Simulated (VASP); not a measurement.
# Ti16SiN14 (a cell with a defect) in VASP: single point with PBE

Aim: the single point of Ti16SiN14 (a cell with a defect) with PBE.

Program: VASP 6.6.1. These are calculated values, not measurements. Logs are shortened: lines on timing, memory, paths and dates and some standing lists are left out, and cuts for length are marked.

## Step 1: The cell of the first run

The cell holds a defect, 31 atoms: a = 7.355 Å, b = 7.355 Å, c = 7.355 Å, α = 109.47°, β = 109.47°, γ = 109.47°.

## Step 2: Single point, PBE

INCAR reads:

```
SYSTEM = Ti16SiN14
PREC = Accurate
ENCUT = 520
EDIFF = 1E-6
ISMEAR = 1
SIGMA = 0.1
LREAL = Auto
LASPH = .True.
NELM = 120
ALGO = Normal
ISIF = 2
LWAVE = .False.
LCHARG = .False.
GGA = PE
NBANDS = 154
GGA_COMPAT = .False.
```

KPOINTS reads:

```
Automatic mesh
0
Gamma
  2 2 2
  0 0 0
```

POSCAR reads:

```
Ti16SiN14
1.0
   -4.2465873400      4.2465873400      4.2465873400
    4.2465873400     -4.2465873400      4.2465873400
    4.2465873400      4.2465873400     -4.2465873400
Ti N Si
16 14 1
Direct
    0.0244059800     -0.0032020700     -0.0003202900
   -0.0205547300      0.2532075600      0.7483965200
    0.0235485600      0.5239280900      0.5260983600
   -0.0199962700      0.7324209700      0.2268189200
    0.2532514200      0.0033227400      0.7495617500
    0.2451780600      0.2405969500      0.5064858700
    0.3278904700      0.5207136900      0.3084370800
    0.2456218600      0.7417389600      0.0030956300
    0.4813551700     -0.0119608000      0.4858105400
    0.5147660500      0.2459158000      0.2464415000
    0.4809955300      0.4963469300     -0.0057980700
    0.5156618100      0.7693811100      0.7693645700
    0.7506533600     -0.0097140100      0.2613686800
    0.7134441100      0.2492859900     -0.0334240000
    0.7413461500      0.4977953400      0.7437788400
    0.7648657100      0.7596435100      0.5054813800
    0.0007598700     -0.0021587700      0.5025708200
    0.0030275700      0.4973852700      0.0055443900
   -0.0196488200      0.7415107800      0.7388107700
    0.2479768700     -0.0051184500      0.2465145300
    0.2554609100      0.2529338400      0.0046257800
    0.2478076900      0.5013615000      0.7532457100
    0.2555728300      0.7510337400      0.5026546800
    0.5046901100      0.0043516900      0.0007758200
    0.4926426700      0.2526322600      0.7394201300
    0.4973987500      0.7510405700      0.2463078400
    0.7447422500      0.0015638600      0.7443753100
    0.7432512800      0.2496253700      0.4996234400
    0.7446998800      0.5006593800      0.2434955300
    0.7432540700      0.7437454000     -0.0061940300
   -0.0016327600      0.2622338300      0.2350833200
```

Potentials or basis: VASP PAW PBE potentials, release 64 (Ti_sv, N, Si).

On the command line:

```console
> cat potpaw_PBE.64/Ti_sv/POTCAR potpaw_PBE.64/N/POTCAR potpaw_PBE.64/Si/POTCAR > POTCAR
> mpirun -np 1 vasp_std > vasp.out
```

OUTCAR:

```text
SYSTEM = Ti16SiN14
   PREC = Accurate
   ENCUT = 520
   EDIFF = 1E-6
   ISMEAR = 1
   LREAL = Auto
   LASPH = .True.
   NELM = 120
   ISIF = 2
   GGA = PE

 ion  position               nearest neighbor table
   1  0.024  0.997  1.000-  20 2.01  19 2.02  21 2.05  31 2.25  30 2.25  27 2.30   8 2.86   5 2.88

   2  0.979  0.253  0.748-  18 2.04  28 2.05  27 2.05  22 2.18  17 2.22  21 2.26  15 2.90  14 2.91

   3  0.024  0.524  0.526-  22 2.02  19 2.03  23 2.05  28 2.25  31 2.25  29 2.29   8 2.87   5 2.88

   4  0.980  0.732  0.227-  18 2.04  30 2.04  29 2.06  20 2.17  17 2.21  23 2.27  15 2.90  14 2.91

   5  0.253  0.003  0.750-  17 2.10  25 2.12  23 2.13  24 2.13  21 2.13  19 2.23  14 2.77   1 2.88
                             3 2.88   6 2.89
   6  0.245  0.241  0.506-  25 1.99  17 2.05  22 2.15  20 2.16  31 2.30   5 2.89   7 2.91
   7  0.328  0.521  0.308-  26 2.03  23 2.17  21 2.17  31 2.27  16 2.64  12 2.79  10 2.80   9 2.87
                            11 2.87   6 2.91
   8  0.246  0.742  0.003-  26 2.06  18 2.08  22 2.09  20 2.10  24 2.23  19 2.25   1 2.86   3 2.87
                            11 2.89   9 2.90
   9  0.481  0.988  0.486-  20 2.04  23 2.04  26 2.09  25 2.15  27 2.16  28 2.17   7 2.87  14 2.89
                             8 2.90
  10  0.515  0.246  0.246-  24 2.03  28 2.04  29 2.08  21 2.16  20 2.20   7 2.80  14 2.90
  11  0.481  0.496  0.994-  22 2.04  21 2.04  26 2.08  29 2.16  30 2.17  25 2.17   7 2.87  14 2.89
                             8 2.89
  12  0.516  0.769  0.769-  24 2.03  30 2.03  27 2.07  23 2.16  22 2.21   7 2.79  14 2.90
  13  0.751  0.990  0.261-  26 2.03  17 2.06  28 2.15  30 2.16  24 2.21  31 2.33  16 2.85
  14  0.713  0.249  0.967-  25 1.92  24 2.09  29 2.12  27 2.14  18 2.15  31 2.30   5 2.77  15 2.84
                            11 2.89   9 2.89  10 2.90  12 2.90   4 2.91   2 2.91
  15  0.741  0.498  0.744-  19 2.07  25 2.08  30 2.10  28 2.10  18 2.22  14 2.84   2 2.90   4 2.90

  16  0.765  0.760  0.505-  19 1.99  17 2.03  29 2.13  27 2.13  26 2.20   7 2.64  13 2.85
  17  0.001  0.998  0.503-  16 2.03   6 2.05  13 2.06   5 2.10   4 2.21   2 2.22
  18  0.003  0.497  0.006-   2 2.04   4 2.04   8 2.08  14 2.15  15 2.22
  19  0.980  0.742  0.739-  16 1.99   1 2.02   3 2.03  15 2.07   5 2.23   8 2.25
  20  0.248  0.995  0.247-   1 2.01   9 2.04   8 2.10   6 2.16   4 2.17  10 2.20
  21  0.255  0.253  0.005-  11 2.04   1 2.05   5 2.13  10 2.16   7 2.17   2 2.26
  22  0.248  0.501  0.753-   3 2.02  11 2.04   8 2.09   6 2.15   2 2.18  12 2.21
  23  0.256  0.751  0.503-   9 2.04   3 2.05   5 2.13  12 2.16   7 2.17   4 2.27
  24  0.505  0.004  0.001-  10 2.03  12 2.03  14 2.09   5 2.13  13 2.21   8 2.23
  25  0.493  0.253  0.739-  14 1.92   6 1.99  15 2.08   5 2.12   9 2.15  11 2.17
  26  0.497  0.751  0.246-   7 2.03  13 2.03   8 2.06  11 2.08   9 2.09  16 2.20
  27  0.745  0.002  0.744-   2 2.05  12 2.07  16 2.13  14 2.14   9 2.16   1 2.30
  28  0.743  0.250  0.500-  10 2.04   2 2.05  15 2.10  13 2.15   9 2.17   3 2.25
  29  0.745  0.501  0.243-   4 2.06  10 2.08  14 2.12  16 2.13  11 2.16   3 2.29
  30  0.743  0.744  0.994-  12 2.03   4 2.04  15 2.10  13 2.16  11 2.17   1 2.25
  31  0.998  0.262  0.235-   1 2.25   3 2.25   7 2.27  14 2.30   6 2.30  13 2.33

  LATTYP: Found a body centered cubic cell.
 ALAT       =     8.4931746800

  Lattice vectors:

 A1 = (  -4.2465873400,   4.2465873400,   4.2465873400)
 A2 = (   4.2465873400,  -4.2465873400,   4.2465873400)
 A3 = (   4.2465873400,   4.2465873400,  -4.2465873400)

Analysis of symmetry for initial positions (statically):
=====================================================================
 Subroutine PRICEL returns:
 Original cell was already a primitive cell.

 Routine SETGRP: Setting up the symmetry group for a
 body centered cubic supercell.

 Subroutine GETGRP returns: Found  1 space group operations
 (whereof  1 operations were pure point group operations)
 out of a pool of 48 trial point group operations.

The static configuration has the point symmetry C_1 .

Analysis of symmetry for dynamics (positions and initial velocities):
=====================================================================
 Subroutine PRICEL returns:
 Original cell was already a primitive cell.

 Routine SETGRP: Setting up the symmetry group for a
 body centered cubic supercell.

 Subroutine GETGRP returns: Found  1 space group operations
 (whereof  1 operations were pure point group operations)
 out of a pool of 48 trial point group operations.

The dynamic configuration has the point symmetry C_1 .

 Subroutine INISYM returns: Found  1 space group operations
 (whereof  1 operations are pure point group operations),
 and found     1 'primitive' translations

----------------------------------------------------------------------------------------

                                     Primitive cell

  volume of cell :     306.3234

  direct lattice vectors                    reciprocal lattice vectors
    -4.246587340  4.246587340  4.246587340     0.000000000  0.117741603  0.117741603
     4.246587340 -4.246587340  4.246587340     0.117741603  0.000000000  0.117741603
     4.246587340  4.246587340 -4.246587340     0.117741603  0.117741603  0.000000000

  length of vectors
     7.355305032  7.355305032  7.355305032     0.166511772  0.166511772  0.166511772

  position of ions in fractional coordinates (direct lattice)
     0.024405980  0.996797930  0.999679710
     0.979445270  0.253207560  0.748396520
     0.023548560  0.523928090  0.526098360
     0.980003730  0.732420970  0.226818920
     0.253251420  0.003322740  0.749561750
     0.245178060  0.240596950  0.506485870
[... 23 lines left out ...]
     0.743254070  0.743745400  0.993805970
     0.998367240  0.262233830  0.235083320

  ion indices of the primitive-cell ions
   primitive index   ion index
                 1           1
                 2           2
                 3           3
                 4           4
                 5           5
                 6           6
[... 23 lines left out ...]
                30          30
                31          31

----------------------------------------------------------------------------------------

 KPOINTS: Automatic mesh

Automatic generation of k-mesh.
 Grid dimensions read from file:
 generate k-points for:    2    2    2

 Generating k-lattice:

  Cartesian coordinates                     Fractional coordinates (reciprocal lattice)
     0.000000000  0.058870801  0.058870801     0.500000000  0.000000000  0.000000000
     0.058870801  0.000000000  0.058870801     0.000000000  0.500000000  0.000000000
     0.058870801  0.058870801  0.000000000     0.000000000  0.000000000  0.500000000

  Length of vectors
     0.083255886  0.083255886  0.083255886

  Shift w.r.t. Gamma in fractional coordinates (k-lattice)
     0.000000000  0.000000000  0.000000000

 Subroutine IBZKPT returns following result:
 ===========================================

 Found      8 irreducible k-points:

 Following reciprocal coordinates:
            Coordinates               Weight
  0.000000  0.000000  0.000000      1.000000
  0.500000  0.000000  0.000000      1.000000
  0.000000  0.500000  0.000000      1.000000
  0.000000  0.000000  0.500000      1.000000
  0.500000 -0.000000  0.500000      1.000000
  0.500000  0.500000  0.000000      1.000000
 -0.000000  0.500000  0.500000      1.000000
  0.500000  0.500000  0.500000      1.000000
   k-points           NKPTS =      8   k-points in BZ     NKDIM =      8   number of bands    NBANDS=    154
   number of dos      NEDOS =    301   number of ions     NIONS =     31
   total plane-waves  NPLWV = 175616
   dimension x,y,z NGX =    56 NGY =   56 NGZ =   56
   dimension x,y,z NGXF=   112 NGYF=  112 NGZF=  112
   ions per type =              16  14   1
   NGX,Y,Z   is equivalent  to a cutoff of  12.66, 12.66, 12.66 a.u.
   NGXF,Y,Z  is equivalent  to a cutoff of  25.31, 25.31, 25.31 a.u.
 SYSTEM =  Ti16SiN14
   PREC   = accura    normal or accurate (medium, high low for compatibility)
   ISTART =      0    job   : 0-new  1-cont  2-samecut
   ICHARG =      2    charge: 1-file 2-atom 10-const
   ISPIN  =      1    spin polarized calculation?
   LNONCOLLINEAR =      F non collinear calculations
   LSORBIT =      F    spin-orbit coupling
   LASPH  =      T    aspherical Exc in radial PAW
   ENCUT  =  520.0 eV  38.22 Ry    6.18 a.u.  13.68 13.68 13.68*2*pi/ulx,y,z
   NELM   =    120;   NELMIN=  2; NELMDL= -5     # of ELM steps
   EDIFF  = 0.1E-05   stopping-criterion for ELM
   LREAL  =      T    real-space projection
   EDIFFG = 0.1E-04   stopping-criterion for IOM
   NSW    =      0    number of steps for IOM
   IBRION =     -1    ionic relax: 0-MD 1-quasi-New 2-CG
   NFREE  =      0    steps in history (QN), initial steepest desc. (CG)
   ISIF   =      2    stress and relaxation
   ISYM   =      2    0-nonsym 1-usesym 2-fastsym
   POTIM  = 0.5000    time-step for ionic-motion
   TEBEG  =    0.0;   TEEND  =   0.0 temperature during run
   PSTRESS=    0.0 pullay stress
   NELECT =     266.0000    total number of electrons
   NUPDOWN=      -1.0000    fix difference up-down
   EMIN   =  10.00;   EMAX   =-10.00  energy-range for DOS
   EFERMI =   0.00;   METHOD = LEGACY
   ISMEAR =     1;   SIGMA  =   0.10  broadening in eV -4-tet -1-fermi 0-gaus
   EFERMI_NEDOS =   21; number of points for ismear=-14 and -15
   IALGO  =     38    algorithm
   IMIX   =      4    mixing-type and parameters
     AMIX     =   0.40;   BMIX     =  1.00
     AMIX_MAG =   1.60;   BMIX_MAG =  1.00
  volume/ion in A,a.u.               =       9.88        66.68
  Fermi-wavevector in a.u.,A,eV,Ry     =   1.561860  2.951487 33.190125  2.439405
  Thomas-Fermi vector in A             =   2.664863
   LORBIT       =      0    0 simple, 1 ext, 2 COOP (PROOUT), +10 PAW based schemes
   GGA     = PE    functional components
   LHFCALC =     F    Hartree Fock is set to
   AEXX    =    0.0000 exact exchange contribution
   IVDW    =     0    specifies the selected vdW correction
   LEPSILON=     F    determine dielectric tensor
   LRPA    =     F    only Hartree local field effects (RPA)
 non-spin polarized calculation
 Methfessel and Paxton  Order N= 1 SIGMA  =   0.10
  energy-cutoff  :      520.00
  volume of cell :      306.32
 maximum number of plane-waves:      8272
 NGX is ok and might be reduce to    56
   NGX = 27   NGY = 27   NGZ = 27

 number of electron     265.9999997 magnetization

 Free energy of the ion-electron system (eV)
  ---------------------------------------------------
  ext. energy  EPLUGINS =         0.00000000
  ---------------------------------------------------
  free energy    TOTEN  =      -292.02945053 eV

  energy without entropy =     -292.02280472  energy(sigma->0) =     -292.02723526

 E-fermi :  11.3142     XC(G=0): -12.9280

 val. band max:       11.3046898497   @ k =   0.5000   0.0000   0.0000
 cond. band min:      11.3692863686   @ k =   0.5000  -0.0000   0.5000
 fundamental gap:      0.0645965190
 Fermi energy:        11.3141956546

 k-point     1 :       0.0000    0.0000    0.0000
  band No.  band energies     occupation
      1     -46.4225      2.00000
      2     -46.3932      2.00000
      3     -46.3759      2.00000
      4     -46.3691      2.00000
      5     -46.3589      2.00000
      6     -46.2387      2.00000
[... 1173 lines left out ...]
    144      12.6357     -0.00000
    145      12.6677     -0.00000
 [bands above 145 left out]

------------------------ aborting loop because EDIFF is reached ----------------------------------------

  FORCE on cell =-STRESS in cart. coord.  units (eV):
  Direction    XX          YY          ZZ          XY          YZ          ZX
  --------------------------------------------------------------------------------------
  -------------------------------------------------------------------------------------
  Total       23.9374017     27.8337680     23.2843400     -0.0325378      0.9850229      0.0309980
  in kB      125.2008904    145.5802334    121.7851519     -0.1701838      5.1520103      0.1621300
  external PRESSURE =     130.8554253 kB  Pullay stress =       0.0000000 kB

 VOLUME and BASIS-vectors are now :
 -----------------------------------------------------------------------------
  energy-cutoff  :      520.00
  volume of cell :      306.32
      direct lattice vectors                 reciprocal lattice vectors
    -4.246587340  4.246587340  4.246587340     0.000000000  0.117741603  0.117741603
     4.246587340 -4.246587340  4.246587340     0.117741603  0.000000000  0.117741603
     4.246587340  4.246587340 -4.246587340     0.117741603  0.117741603  0.000000000

 POSITION                                       TOTAL-FORCE (eV/Angst)
 -----------------------------------------------------------------------------------
      8.37457      0.11588      0.09140        -0.635285     -0.480355     -0.373341
      0.09410      6.26216      2.05644        -0.472184      0.492993      0.211542
      4.35903      0.10922      0.09078         0.653593     -0.461206     -0.379873
     -0.08818      2.01459      6.30875         0.400897      0.500781      0.196051
      2.12174      4.24442     -2.09351         0.002734     -0.269510     -0.561236
      2.13138      2.17029     -0.08795        -0.040188      0.955941     -0.460439
[... 23 lines left out ...]
      4.22237      4.21820      2.09439        -0.043985      0.207218      0.158883
     -2.12775      4.12436      4.35495         0.021137     -0.086020     -0.113872
 -----------------------------------------------------------------------------------
    total drift:                                0.019075      0.011661     -0.053964

  FREE ENERGIE OF THE ION-ELECTRON SYSTEM (eV)
  ---------------------------------------------------
  free  energy   TOTEN  =      -292.0294505278 eV

  energy  without entropy=     -292.0228047206  energy(sigma->0) =     -292.02723526
```

It took 19 min on 1 thread of Intel Xeon Platinum 8375C at 2.90GHz (Ice Lake), shared host; peak memory 0.57 GiB.

Results:

```yaml
Free_energy: -292.0295 eV
Pressure: 13.1 GPa
Largest_force: 1.640 eV/Å
Band_gap_on_the_k_mesh: zero (bands 133 and 134 overlap by 0.01 eV)
```

Forces in eV/Å, atoms in the order of the input:
```
Ti  -0.635 -0.480 -0.373
Ti  -0.472  0.493  0.212
Ti   0.654 -0.461 -0.380
Ti   0.401  0.501  0.196
Ti   0.003 -0.270 -0.561
Ti  -0.040  0.956 -0.460
Ti  -0.022 -1.634  0.132
Ti   0.025 -0.865  0.284
Ti   0.171  0.141  0.275
Ti  -0.243 -0.302 -0.258
Ti  -0.248  0.193  0.270
Ti   0.272 -0.291 -0.250
Ti  -0.028 -0.856 -0.116
Ti  -0.056  0.737  0.395
Ti  -0.021  0.390  0.168
Ti  -0.036 -0.323  0.197
N    0.038 -0.082  0.170
N    0.046 -0.937  0.012
N   -0.023  1.072  0.653
N    0.040  0.373 -0.041
N   -0.054  0.097  0.057
N   -0.031  0.323 -0.034
N    0.072  0.106  0.047
N   -0.003 -0.099 -0.499
N    0.056 -0.590 -0.268
N    0.046  0.744 -0.025
N   -0.025  0.366 -0.004
N    0.071  0.214  0.161
N    0.067  0.363 -0.004
N   -0.044  0.207  0.159
Si   0.021 -0.086 -0.114
```

Stress tensor (GPa, compression positive):
```
12.52 -0.02  0.02
-0.02 14.56  0.52
 0.02  0.52 12.18
```

Levels at points of the mesh, in eV from the Fermi level:
```
           k point  band 129  band 130  band 131  band 132  band 133  band 134  band 135  band 136  band 137  band 138
(0.00, 0.00, 0.00)     -0.46     -0.39     -0.38     -0.22     -0.04      0.71      0.89      0.89      0.98      1.01
(0.50, 0.00, 0.00)     -0.64     -0.53     -0.48     -0.36     -0.01      0.08      0.18      0.25      0.26      0.38
(0.00, 0.50, 0.00)     -0.76     -0.67     -0.29     -0.15     -0.02      0.06      0.10      0.17      0.25      0.39
(0.00, 0.00, 0.50)     -0.74     -0.41     -0.36     -0.23     -0.05     -0.02      0.10      0.21      0.27      0.32
(0.50, 0.00, 0.50)     -0.75     -0.66     -0.28     -0.15     -0.03      0.06      0.10      0.17      0.24      0.39
(0.50, 0.50, 0.00)     -0.74     -0.40     -0.36     -0.24     -0.05     -0.02      0.10      0.21      0.28      0.31
(0.00, 0.50, 0.50)     -0.55     -0.52     -0.23     -0.21     -0.17      0.06      0.09      0.09      0.34      0.60
(0.50, 0.50, 0.50)     -1.47     -1.38     -1.34     -0.42     -0.38      0.64      0.75      0.77      0.91      0.92
```

Caveat: the k points lie up to 0.52 Å⁻¹ apart.

The gap in the log of VASP goes by the Fermi energy; the results here count the filled bands.